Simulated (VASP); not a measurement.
# MgB (Pm-3m) in VASP: a series of runs, part 2 of 2

VASP 6.6.1. The steps go on from the part before.

## (3) Elastic constants, PBE

INCAR reads:

```
PREC = Accurate
ENCUT = 600
EDIFF = 1E-8
ISMEAR = -1
SIGMA = 0.05
LREAL = False
LASPH = True
NELM = 80
ALGO = Normal
ISIF = 3
LWAVE = False
LCHARG = False
GGA = PE
NBANDS = 10
IBRION = 6
NFREE = 2
POTIM = 0.015
NSW = 1
```

KPOINTS reads:

```
regular mesh
0
Gamma
  7 7 7
```

POSCAR reads:

```
MgB
1.0
    2.8951500000      0.0000000000      0.0000000000
    0.0000000000      2.8951500000      0.0000000000
    0.0000000000      0.0000000000      2.8951500000
Mg B
1 1
Direct
    0.0000000000      0.0000000000      0.0000000000
    0.5000000000      0.5000000000      0.5000000000
```

Potentials or basis: VASP PAW PBE potentials, release 64 (Mg, B).

The run is started by

```bash
> cat potpaw_PBE.64/Mg/POTCAR potpaw_PBE.64/B/POTCAR > POTCAR
> mpirun -np 1 vasp_std > vasp.out
```

OUTCAR:

```text
PREC = Accurate
   ENCUT = 600
   EDIFF = 1E-8
   ISMEAR = -1
   LREAL = False
   LASPH = True
   NELM = 80
   ISIF = 3
   GGA = PE
   IBRION = 6
   NFREE = 2
   POTIM = 0.015
   NSW = 1

 ion  position               nearest neighbor table
   1  0.000  0.000  0.000-   2 2.51   2 2.51   2 2.51   2 2.51   2 2.51   2 2.51   2 2.51   2 2.51

   2  0.500  0.500  0.500-   1 2.51   1 2.51   1 2.51   1 2.51   1 2.51   1 2.51   1 2.51   1 2.51

  LATTYP: Found a simple cubic cell.
 ALAT       =     2.8951500000

  Lattice vectors:

 A1 = (   2.8951500000,   0.0000000000,   0.0000000000)
 A2 = (   0.0000000000,   2.8951500000,   0.0000000000)
 A3 = (   0.0000000000,   0.0000000000,   2.8951500000)

Analysis of symmetry for initial positions (statically):
=====================================================================
 Subroutine PRICEL returns:
 Original cell was already a primitive cell.

 Routine SETGRP: Setting up the symmetry group for a
 simple cubic supercell.

 Subroutine GETGRP returns: Found 48 space group operations
 (whereof 48 operations were pure point group operations)
 out of a pool of 48 trial point group operations.

The static configuration has the point symmetry O_h .

Analysis of symmetry for dynamics (positions and initial velocities):
=====================================================================
 Subroutine PRICEL returns:
 Original cell was already a primitive cell.

 Routine SETGRP: Setting up the symmetry group for a
 simple cubic supercell.

 Subroutine GETGRP returns: Found 48 space group operations
 (whereof 48 operations were pure point group operations)
 out of a pool of 48 trial point group operations.

The dynamic configuration has the point symmetry O_h .

 Subroutine INISYM returns: Found 48 space group operations
 (whereof 48 operations are pure point group operations),
 and found     1 'primitive' translations

----------------------------------------------------------------------------------------

                                     Primitive cell

  volume of cell :      24.2668

  direct lattice vectors                    reciprocal lattice vectors
     2.895150000  0.000000000  0.000000000     0.345405247  0.000000000  0.000000000
     0.000000000  2.895150000  0.000000000     0.000000000  0.345405247  0.000000000
     0.000000000  0.000000000  2.895150000     0.000000000  0.000000000  0.345405247

  length of vectors
     2.895150000  2.895150000  2.895150000     0.345405247  0.345405247  0.345405247

  position of ions in fractional coordinates (direct lattice)
[... 303 lines left out ...]
--------------------------------------- Ionic step       17  -------------------------------------------

 number of electron       5.0000000 magnetization

 Free energy of the ion-electron system (eV)
  ---------------------------------------------------
  ext. energy  EPLUGINS =         0.00000000
  ---------------------------------------------------
  free energy    TOTEN  =        -6.63019458 eV

  energy without entropy =       -6.62494910  energy(sigma->0) =       -6.62757184

 E-fermi :   4.4736     XC(G=0): -10.3564

 val. band max:        4.2511013378   @ k =   0.2857   0.1429   0.4286
 cond. band min:       4.5166972400   @ k =   0.4286   0.2857   0.2857
 fundamental gap:      0.2655959022
 Fermi energy:         4.4736478583

 k-point     1 :       0.0000    0.0000    0.0000
  band No.  band energies     occupation
      1      -6.1461      2.00000
      2       7.1306      0.00000
      3       7.1306      0.00000
      4       7.1306      0.00000
      5      11.6330      0.00000
      6      11.6341      0.00000
      7      13.5752      0.00000
      8      22.7914      0.00000
      9      22.7914      0.00000
     10      22.7925      0.00000
[... 287 lines left out ...]
 k-point    24 :       0.0000    0.1429    0.1429
  band No.  band energies     occupation
      1      -5.5056      2.00000
      2       5.0384      0.00002
      3       5.5419      0.00000
      4       7.4964      0.00000
      5      12.7946      0.00000
      6      14.5087      0.00000
      7      14.6798      0.00000
      8      19.5373      0.00000
      9      21.0278      0.00000
     10      22.7206      0.00000

 [... further k-points ...]

------------------------ aborting loop because EDIFF is reached ----------------------------------------

  FORCE on cell =-STRESS in cart. coord.  units (eV):
  Direction    XX          YY          ZZ          XY          YZ          ZX
  --------------------------------------------------------------------------------------
  -------------------------------------------------------------------------------------
  Total        0.0529799      0.0539737      0.0539737      0.0000000      0.0000000      0.0000000
  in kB        3.4979110      3.5635234      3.5635234      0.0000000      0.0000000      0.0000000
  external PRESSURE =       3.5416526 kB  Pullay stress =       0.0000000 kB
[... 17 lines left out ...]
  FREE ENERGIE OF THE ION-ELECTRON SYSTEM (eV)
  ---------------------------------------------------
  free  energy   TOTEN  =        -6.6301945809 eV

  energy  without entropy=       -6.6249491046  energy(sigma->0) =       -6.62757184

 INTERNAL STRAIN TENSORS FROM STRAINED CELLS
 ============================================

 INTERNAL STRAIN TENSOR FOR ION    1 for displacements in x,y,z  (eV/Angst):
          X           Y           Z          XY          YZ          ZX
  --------------------------------------------------------------------------------
  x     0.00000     0.00000     0.00000     0.00000     0.00000    -0.00000
  y     0.00000     0.00000     0.00000     0.00000     0.00000     0.00000
  z     0.00000     0.00000     0.00000     0.00000     0.00000     0.00000

 INTERNAL STRAIN TENSORS FROM DISPLACED ATOMS
 ============================================

 INTERNAL STRAIN TENSOR FOR ION    1 for displacements in x,y,z  (eV/Angst):
          X           Y           Z          XY          YZ          ZX
  --------------------------------------------------------------------------------
  x     0.00000     0.00000     0.00000     0.00000     0.00000     0.00000
  y     0.00000     0.00000     0.00000     0.00000     0.00000     0.00000
  z     0.00000     0.00000     0.00000     0.00000     0.00000     0.00000

 INTERNAL STRAIN TENSOR FOR ION    2 for displacements in x,y,z  (eV/Angst):
          X           Y           Z          XY          YZ          ZX
  --------------------------------------------------------------------------------
  x     0.00000     0.00000     0.00000     0.00000     0.00000     0.00000
  y     0.00000     0.00000     0.00000     0.00000     0.00000     0.00000
  z     0.00000     0.00000     0.00000     0.00000     0.00000     0.00000

 Eigenvectors and eigenvalues of the dynamical matrix
 ----------------------------------------------------

   1 f  =   11.671421 THz    73.333703 2PiTHz  389.316712 cm-1    48.269099 meV
             X         Y         Z           dx          dy          dz
      0.000000  0.000000  0.000000     0.554835   -0.000000    0.000000
      1.447575  1.447575  1.447575    -0.831960    0.000000    0.000000
[... 21 lines left out ...]
   6 f/i=    0.000298 THz     0.001869 2PiTHz    0.009924 cm-1     0.001230 meV
             X         Y         Z           dx          dy          dz
      0.000000  0.000000  0.000000    -0.000000   -0.000000    0.831960
      1.447575  1.447575  1.447575     0.000000    0.000000    0.554835

--------------------------------------------------------------------------------------------------------

 ELASTIC MODULI CONTR FROM IONIC RELAXATION (kBar)
 Direction    XX          YY          ZZ          XY          YZ          ZX
 --------------------------------------------------------------------------------
 XX           0.0000      0.0000      0.0000      0.0000      0.0000      0.0000
 YY           0.0000      0.0000      0.0000      0.0000      0.0000      0.0000
 ZZ           0.0000      0.0000      0.0000      0.0000      0.0000      0.0000
 XY           0.0000      0.0000      0.0000      0.0000      0.0000      0.0000
 YZ           0.0000      0.0000      0.0000      0.0000      0.0000      0.0000
 ZX           0.0000      0.0000      0.0000      0.0000      0.0000      0.0000
 --------------------------------------------------------------------------------

 TOTAL ELASTIC MODULI (kBar)
 Direction    XX          YY          ZZ          XY          YZ          ZX
 --------------------------------------------------------------------------------
 XX        2256.9676    196.6155    196.6155     -0.0000     -0.0000      0.0000
 YY         196.6155   2256.9676    196.6155      0.0000     -0.0000      0.0000
 ZZ         196.6155    196.6155   2256.9676      0.0000      0.0000      0.0000
 XY          -0.0000      0.0000      0.0000    607.5396      0.0000      0.0000
 YZ          -0.0000     -0.0000      0.0000      0.0000    607.5396      0.0000
 ZX           0.0000      0.0000      0.0000      0.0000      0.0000    607.5396
 --------------------------------------------------------------------------------
```

OSZICAR:

```text
N       E                     dE             d eps       ncg     rms          rms(c)
DAV:   1     0.244177321962E+01    0.24418E+01   -0.22257E+03   408   0.396E+02
DAV:   2    -0.664273947829E+01   -0.90845E+01   -0.88616E+01   508   0.629E+01
DAV:   3    -0.683785463458E+01   -0.19512E+00   -0.19462E+00   512   0.757E+00
[... 165 lines left out ...]
DAV:   2    -0.663031643200E+01    0.29608E-03   -0.23533E-03   980   0.285E-01    0.474E-02
DAV:   3    -0.663019339861E+01    0.12303E-03   -0.50159E-04   954   0.795E-02    0.104E-02
DAV:   4    -0.663019459014E+01   -0.11915E-05   -0.12993E-05   902   0.230E-02    0.491E-03
DAV:   5    -0.663019457997E+01    0.10172E-07   -0.35995E-07  1008   0.388E-03    0.376E-04
DAV:   6    -0.663019458095E+01   -0.97404E-09   -0.33967E-09   738   0.365E-04
  17 F= -.66301946E+01 E0= -.66275718E+01  d E =-.524548E-02
```

It took 3.2 min on 1 thread of Intel Xeon 8259CL, shared host; peak memory 0.19 GiB.

What came out:

```yaml
Elastic_constants_C11_C12_C44: 226, 20, 61 GPa
Voigt_bulk_modulus: 89 GPa
Highest_phonon_frequency_at_Γ: 389 cm⁻¹
```

Phonon frequencies in cm⁻¹ (negative: imaginary):
| q point | frequencies |
| --- | --- |
| (0.000, 0.000, 0.000) | 0 0 0 389 389 389 |

Elastic tensor in Voigt notation (GPa, in the Cartesian axes of the cell as first typed):
```
226  20  20   0   0   0
 20 226  20   0   0   0
 20  20 226   0   0   0
  0   0   0  61   0   0
  0   0   0   0  61   0
  0   0   0   0   0  61
```

Clamped-ion elastic tensor (GPa):
```
226  20  20   0   0   0
 20 226  20   0   0   0
 20  20 226   0   0   0
  0   0   0  61   0   0
  0   0   0   0  61   0
  0   0   0   0   0  61
```

On the elastic constants: the cell is under a pressure of 0.34 GPa, the mean of the first three numbers on the first "in kB" line of OUTCAR. That line isn't among those quoted here. By the convention of its IBRION = 6 tables, VASP leaves the pressure out of the nine constants of the upper-left block (C11, C12, …, C33). The slopes of stress against strain, which give the moduli and decide stability, include it. So 0.34 GPa was added to those nine, and the others, such as C44, are unchanged. The table in the OUTCAR excerpt is as VASP printed it.
